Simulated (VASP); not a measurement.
# Rh (Pm-3m) in VASP: notebook

Runs on Rh. Level: PBE. Tasks: electric field gradients.

Program: VASP 6.6.1. These are calculated values, not measurements. Logs are shortened: lines on timing, memory, paths and dates and some standing lists are left out, and cuts for length are marked.

### 1 The cell of the first run

Symmetry: Pm-3m, No. 221, cubic system. Conventional cell: a = 2.485 Å, b = 2.485 Å, c = 2.485 Å, α = 90.00°, β = 90.00°, γ = 90.00°. Within 3.3 Å of Rh (site symmetry m-3m) lie 6 Rh at 2.48 Å.

### 2 Electric field gradients, PBE (volume scaled by 0.9405)

The input, INCAR:

```
PREC     = Accurate       # precision mode
ENCUT    = 520            # plane-wave cutoff, eV
EDIFF    = 1E-8           # SCF threshold, eV
ISMEAR   = -1             # smearing method
SIGMA    = 0.08           # smearing width, eV
LREAL    = False          # projectors in reciprocal space
LASPH    = True           # aspherical terms in the spheres
NELM     = 60             # most SCF steps
ALGO     = Normal         # electronic algorithm
ISIF     = 2              # what is computed and relaxed
LWAVE    = False          # write WAVECAR
LCHARG   = False          # write CHGCAR
GGA      = PE             # functional
LEFG     = True         
NBANDS   = 14             # bands
```

The input, KPOINTS:

```
regular mesh
0
Gamma
  14 14 14
```

The input, POSCAR:

```
Rh
1.0
    2.4847328017      0.0000000000      0.0000000000
    0.0000000000      2.4847328017      0.0000000000
    0.0000000000      0.0000000000      2.4847328017
Rh
1
Direct
    0.0000000000      0.0000000000      0.0000000000
```

Potentials or basis: VASP PAW PBE potentials, release 64 (Rh_pv).

On the command line:

```bash
> cat potpaw_PBE.64/Rh_pv/POTCAR > POTCAR
> mpirun -np 1 vasp_std > vasp.out
```

OUTCAR:

```text
PREC = Accurate
   ENCUT = 520
   EDIFF = 1E-8
   ISMEAR = -1
   LREAL = False
   LASPH = True
   NELM = 60
   ISIF = 2
   GGA = PE

 ion  position               nearest neighbor table
   1  0.000  0.000  0.000-

  LATTYP: Found a simple cubic cell.
 ALAT       =     2.4847328017

  Lattice vectors:

 A1 = (   2.4847328017,   0.0000000000,   0.0000000000)
 A2 = (   0.0000000000,   2.4847328017,   0.0000000000)
 A3 = (   0.0000000000,   0.0000000000,   2.4847328017)

Analysis of symmetry for initial positions (statically):
=====================================================================
 Subroutine PRICEL returns:
 Original cell was already a primitive cell.

 Routine SETGRP: Setting up the symmetry group for a
 simple cubic supercell.

 Subroutine GETGRP returns: Found 48 space group operations
 (whereof 48 operations were pure point group operations)
 out of a pool of 48 trial point group operations.

The static configuration has the point symmetry O_h .

Analysis of symmetry for dynamics (positions and initial velocities):
=====================================================================
 Subroutine PRICEL returns:
 Original cell was already a primitive cell.

 Routine SETGRP: Setting up the symmetry group for a
 simple cubic supercell.

 Subroutine GETGRP returns: Found 48 space group operations
 (whereof 48 operations were pure point group operations)
 out of a pool of 48 trial point group operations.

The dynamic configuration has the point symmetry O_h .

 Subroutine INISYM returns: Found 48 space group operations
 (whereof 48 operations are pure point group operations),
 and found     1 'primitive' translations

----------------------------------------------------------------------------------------

                                     Primitive cell

  volume of cell :      15.3405

  direct lattice vectors                    reciprocal lattice vectors
     2.484732802  0.000000000  0.000000000     0.402457761  0.000000000  0.000000000
     0.000000000  2.484732802  0.000000000     0.000000000  0.402457761  0.000000000
     0.000000000  0.000000000  2.484732802     0.000000000  0.000000000  0.402457761

  length of vectors
     2.484732802  2.484732802  2.484732802     0.402457761  0.402457761  0.402457761

  position of ions in fractional coordinates (direct lattice)
     0.000000000  0.000000000  0.000000000

  ion indices of the primitive-cell ions
   primitive index   ion index
                 1           1

----------------------------------------------------------------------------------------

 KPOINTS: regular mesh

Automatic generation of k-mesh.
 Grid dimensions read from file:
 generate k-points for:   14   14   14

 Generating k-lattice:

  Cartesian coordinates                     Fractional coordinates (reciprocal lattice)
     0.028746983  0.000000000  0.000000000     0.071428571  0.000000000  0.000000000
     0.000000000  0.028746983  0.000000000     0.000000000  0.071428571  0.000000000
     0.000000000  0.000000000  0.028746983     0.000000000  0.000000000  0.071428571

  Length of vectors
     0.028746983  0.028746983  0.028746983

  Shift w.r.t. Gamma in fractional coordinates (k-lattice)
     0.000000000  0.000000000  0.000000000

 Subroutine IBZKPT returns following result:
 ===========================================

 Found    120 irreducible k-points:

 Following reciprocal coordinates:
            Coordinates               Weight
  0.000000  0.000000  0.000000      1.000000
  0.071429  0.000000  0.000000      6.000000
  0.142857  0.000000  0.000000      6.000000
  0.214286  0.000000  0.000000      6.000000
  0.285714  0.000000  0.000000      6.000000
  0.357143  0.000000  0.000000      6.000000
[... 16 lines left out ...]
  0.285714  0.214286  0.000000     24.000000
  0.357143  0.214286  0.000000     24.000000
 [... further k-points ...]
   k-points           NKPTS =    120   k-points in BZ     NKDIM =    120   number of bands    NBANDS=     14
   number of dos      NEDOS =    301   number of ions     NIONS =      1
   total plane-waves  NPLWV =   5832
   dimension x,y,z NGX =    18 NGY =   18 NGZ =   18
   dimension x,y,z NGXF=    36 NGYF=   36 NGZF=   36
   ions per type =               1
   NGX,Y,Z   is equivalent  to a cutoff of  12.04, 12.04, 12.04 a.u.
   NGXF,Y,Z  is equivalent  to a cutoff of  24.09, 24.09, 24.09 a.u.
 SYSTEM =  unknown system
   PREC   = accura    normal or accurate (medium, high low for compatibility)
   ISTART =      0    job   : 0-new  1-cont  2-samecut
   ICHARG =      2    charge: 1-file 2-atom 10-const
   ISPIN  =      1    spin polarized calculation?
   LNONCOLLINEAR =      F non collinear calculations
   LSORBIT =      F    spin-orbit coupling
   LASPH  =      T    aspherical Exc in radial PAW
   ENCUT  =  520.0 eV  38.22 Ry    6.18 a.u.   4.62  4.62  4.62*2*pi/ulx,y,z
   NELM   =     60;   NELMIN=  2; NELMDL= -5     # of ELM steps
   EDIFF  = 0.1E-07   stopping-criterion for ELM
   LREAL  =      F    real-space projection
   EDIFFG = 0.1E-06   stopping-criterion for IOM
   NSW    =      0    number of steps for IOM
   IBRION =     -1    ionic relax: 0-MD 1-quasi-New 2-CG
   NFREE  =      0    steps in history (QN), initial steepest desc. (CG)
   ISIF   =      2    stress and relaxation
   ISYM   =      2    0-nonsym 1-usesym 2-fastsym
   POTIM  = 0.5000    time-step for ionic-motion
   TEBEG  =    0.0;   TEEND  =   0.0 temperature during run
   PSTRESS=    0.0 pullay stress
   NELECT =      15.0000    total number of electrons
   NUPDOWN=      -1.0000    fix difference up-down
   EMIN   =  10.00;   EMAX   =-10.00  energy-range for DOS
   EFERMI =   0.00;   METHOD = LEGACY
   ISMEAR =    -1;   SIGMA  =   0.08  broadening in eV -4-tet -1-fermi 0-gaus
   EFERMI_NEDOS =   21; number of points for ismear=-14 and -15
   IALGO  =     38    algorithm
   IMIX   =      4    mixing-type and parameters
     AMIX     =   0.40;   BMIX     =  1.00
     AMIX_MAG =   1.60;   BMIX_MAG =  1.00
  volume/ion in A,a.u.               =      15.34       103.52
  Fermi-wavevector in a.u.,A,eV,Ry     =   1.624896  3.070608 35.923284  2.640287
  Thomas-Fermi vector in A             =   2.718108
   LORBIT       =      0    0 simple, 1 ext, 2 COOP (PROOUT), +10 PAW based schemes
   GGA     = PE    functional components
[... 5 lines left out ...]
 non-spin polarized calculation
  energy-cutoff  :      520.00
  volume of cell :       15.34
 maximum number of plane-waves:       437
   NGX =  9   NGY =  9   NGZ =  9

 number of electron      14.9999998 magnetization

 Free energy of the ion-electron system (eV)
  ---------------------------------------------------
  ext. energy  EPLUGINS =         0.00000000
  ---------------------------------------------------
  free energy    TOTEN  =        -6.45244178 eV

  energy without entropy =       -6.42077059  energy(sigma->0) =       -6.43660618

 E-fermi :  10.1727     XC(G=0): -13.1751

 val. band max:       10.1724655928   @ k =   0.4286   0.2143   0.0714
 cond. band min:      10.1940527635   @ k =   0.5000   0.2143   0.0714
 fundamental gap:      0.0215871706
 Fermi energy:        10.1727254712

 k-point     1 :       0.0000    0.0000    0.0000
  band No.  band energies     occupation
      1     -35.9222      2.00000
      2     -35.9222      2.00000
      3     -35.9222      2.00000
      4       3.0371      2.00000
      5       4.6414      2.00000
      6       4.6414      2.00000
      7      11.0047      0.00006
      8      11.0047      0.00006
      9      11.0047      0.00006
     10      27.4242      0.00000
     11      27.4242      0.00000
     12      27.4242      0.00000
     13      31.2362      0.00000
     14      35.0627      0.00000

 k-point     2 :       0.0714    0.0000    0.0000
  band No.  band energies     occupation
      1     -35.9660      2.00000
      2     -35.9185      2.00000
      3     -35.9185      2.00000
      4       3.1906      2.00000
      5       4.6727      2.00000
      6       4.7892      2.00000
      7      10.8655      0.00035
      8      10.8655      0.00035
      9      11.0155      0.00005
     10      26.4088      0.00000
[... 362 lines left out ...]
 k-point    24 :       0.3571    0.2143    0.0000
  band No.  band energies     occupation
      1     -36.5783      2.00000
      2     -36.1896      2.00000
      3     -35.8339      2.00000
      4       5.4531      2.00000
      5       6.1302      2.00000
      6       7.5258      2.00000
      7       9.2188      1.99999
      8      10.2750      0.43548
      9      10.6457      0.00540
     10      19.3781      0.00000
     11      25.9369      0.00000
     12      30.0349      0.00000
     13      31.2462      0.00000
     14      34.0804      0.00000

 [... further k-points ...]

------------------------ aborting loop because EDIFF is reached ----------------------------------------

  FORCE on cell =-STRESS in cart. coord.  units (eV):
  Direction    XX          YY          ZZ          XY          YZ          ZX
  --------------------------------------------------------------------------------------
  -------------------------------------------------------------------------------------
  Total        1.2605918      1.2605918      1.2605918      0.0000000     -0.0000000      0.0000000
  in kB      131.6576107    131.6576107    131.6576107      0.0000000     -0.0000000      0.0000000
  external PRESSURE =     131.6576107 kB  Pullay stress =       0.0000000 kB

 VOLUME and BASIS-vectors are now :
 -----------------------------------------------------------------------------
  energy-cutoff  :      520.00
  volume of cell :       15.34
      direct lattice vectors                 reciprocal lattice vectors
     2.484732802  0.000000000  0.000000000     0.402457761  0.000000000  0.000000000
     0.000000000  2.484732802  0.000000000     0.000000000  0.402457761  0.000000000
     0.000000000  0.000000000  2.484732802     0.000000000  0.000000000  0.402457761

 POSITION                                       TOTAL-FORCE (eV/Angst)
 -----------------------------------------------------------------------------------
      0.00000      0.00000      0.00000         0.000000      0.000000      0.000000
 -----------------------------------------------------------------------------------
    total drift:                                0.000000      0.000000      0.000000

  FREE ENERGIE OF THE ION-ELECTRON SYSTEM (eV)
  ---------------------------------------------------
  free  energy   TOTEN  =        -6.4524417771 eV

  energy  without entropy=       -6.4207705858  energy(sigma->0) =       -6.43660618

 Electric field gradients (V/A^2)
---------------------------------------------------------------------
 ion       V_xx      V_yy      V_zz      V_xy      V_xz      V_yz
---------------------------------------------------------------------
   1      -0.000     0.000    -0.000     0.000    -0.000    -0.000
---------------------------------------------------------------------

 Electric field gradients after diagonalization (V/A^2)
 (convention: |V_zz| > |V_xx| > |V_yy|)
----------------------------------------------------------------------
 ion       V_xx      V_yy      V_zz     asymmetry (V_yy - V_xx)/ V_zz
----------------------------------------------------------------------
   1       0.000    -0.000    -0.000       0.851
----------------------------------------------------------------------

           NMR quadrupolar parameters

 Cq : quadrupolar parameter    Cq=e*Q*V_zz/h
 eta: asymmetry parameters     (V_yy - V_xx)/ V_zz
 Q  : nuclear electric quadrupole moment in mb (millibarn)
----------------------------------------------------------------------
 ion       Cq(MHz)       eta       Q (mb)
----------------------------------------------------------------------
   1      -0.000       0.851       1.000
----------------------------------------------------------------------
```

It took 14 s on 1 thread of Intel Xeon 6975P-C, shared host; peak memory 0.13 GiB.

Results:

```yaml
Free_energy: -6.4524 eV
Pressure: 13.2 GPa
```

Levels at points of the mesh, in eV from the Fermi level:
| k point | band 5 | band 6 | band 7 | band 8 | band 9 | band 10 |
| --- | --- | --- | --- | --- | --- | --- |
| (0.00, 0.00, 0.00) | -5.53 | -5.53 | 0.83 | 0.83 | 0.83 | 17.25 |
| (0.50, 0.00, 0.00) | -4.61 | -1.48 | -1.48 | -0.16 | 1.06 | 6.63 |
| (0.50, 0.50, 0.00) | -3.92 | -1.04 | -1.04 | 2.53 | 5.79 | 5.79 |
| (0.50, 0.50, 0.50) | -4.84 | -4.84 | 2.68 | 2.68 | 10.05 | 12.64 |

Caveat: without QUAD_EFG the Cq values of the log hold for a quadrupole moment of 1 mb, not for the nuclei.

(Continued in part 2 of 2.)
